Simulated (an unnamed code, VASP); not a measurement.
# One calculation of Bi, two programs

```
Bi
1.0
     2.27300    1.31232    3.89469
    -2.27300    1.31232    3.89469
     0.00000   -2.62463    3.89469
Bi
2
Direct
  0.23389 0.23389 0.23389
  0.76611 0.76611 0.76611
```

Change from the starting cell: strain +0.000 along x and y, -0.015 along z, atoms carried along.

Alike in both runs: task single point; functional PBEsol; k mesh 12 × 12 × 12; occupations gaussian, width 0.15 eV; no spin polarisation.

|  | VASP | unnamed code |
| --- | --- | --- |
| version | VASP 6.6.1 | unnamed code |
| potentials or method | VASP PAW PBE potentials, release 64 (Bi_d) | scalar-relativistic, plane waves, PAW |
| plane-wave cutoff (eV) | 520 | 420 |
| valence electrons in the cell | 30 | 30 |

The unnamed code gave:

- gap on the k mesh at the Fermi level (eV): none
- pressure (GPa): 0.0
- traceless stress, the component that is largest in VASP (GPa): 0.30
- rms of the force components (eV/Å): 0.123

**Question.** Which values does VASP return?

**Answer.** gap on the k mesh at the Fermi level (eV): none; pressure (GPa): 0.0; traceless stress, the component that is largest in VASP (GPa): 0.30; rms of the force components (eV/Å): 0.127.

VASP's potentials were made for PBE, not for PBEsol. Atom by atom the forces differ by 0.004 eV/Å (rms over components). A gap of «none» marks a metal or a gap that the smearing closes.

Neither program's run includes spin-orbit coupling.

Cost of the runs:

|  | VASP | unnamed code |
| --- | --- | --- |
| wall time | not given | 13 s |
| run on | 1 core | 1 thread |
| processor | Intel Xeon Platinum 8259CL (Skylake/Cascade Lake) | Arm Neoverse V1 |
| launch command | `mpirun -np 1 vasp_std > vasp.out` | `dft run input.yaml --threads 1 --pin off --max-ram 2560MiB --backend cpu --events-out ev --progress --plain --runs-dir out` |

Each time is that of a single run on a host shared with other jobs, which can slow it. A time includes anything else that the run computed. The unnamed code was a development build. These times show the scale of the cost.
